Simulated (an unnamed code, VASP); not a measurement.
**One calculation of InGa3P2, two programs**

```
CELL_PARAMETERS angstrom
4.79971 0.00000 0.00000
0.00000 4.79971 0.00000
0.00000 0.00000 6.00449
ATOMIC_POSITIONS crystal
In 0.00000 0.00000 0.66508
Ga 0.00000 0.50000 0.98036
Ga 0.50000 0.00000 0.98036
Ga 0.00000 0.00000 0.20518
P 0.50000 0.50000 0.15610
P 0.50000 0.50000 0.77814
```

Alike in both runs: functional PBE; k mesh 8 × 8 × 8; occupations gaussian, width 0.1 eV; no spin polarisation.

The unnamed code relaxed the structure, and its values are those at the end. VASP's run is a single point on that final structure, the one shown.

```csv
,VASP,unnamed code
version,VASP 6.6.1,unnamed code
potentials or method,"VASP PAW PBE potentials, release 64 (In_d, Ga_d, P)","scalar-relativistic, plane waves, PAW"
plane-wave cutoff (eV),520,420
valence electrons in the cell,62,62
```

```csv
,VASP,unnamed code,unnamed code less VASP
gap on the k mesh at the Fermi level (eV),none,none,-
pressure (GPa),0.0,0.0,+0.04
rms of the force components (eV/Å),0.013,0.001,-0.0123
```

A gap of «none» marks a metal or a gap that the smearing closes. The functional is the same, so the differences come from potentials, cutoffs and numerics.

Cost of the runs:

|  | unnamed code | VASP |
| --- | --- | --- |
| wall time | 7.0 min | not given |
| run on | 1 thread | 1 core |
| processor | Arm Neoverse V2 | Intel Xeon 8259CL |
| launch command | `dft run input.yaml --threads 1 --pin off --max-ram 2560MiB --backend cpu --events-out ev --progress --plain --runs-dir out` | `mpirun -np 1 vasp_std > vasp.out` |

Each run was timed once on a host shared with other jobs, which can slow it. The unnamed code's time covers its whole relaxation, of 8 steps. The unnamed code was a development build.
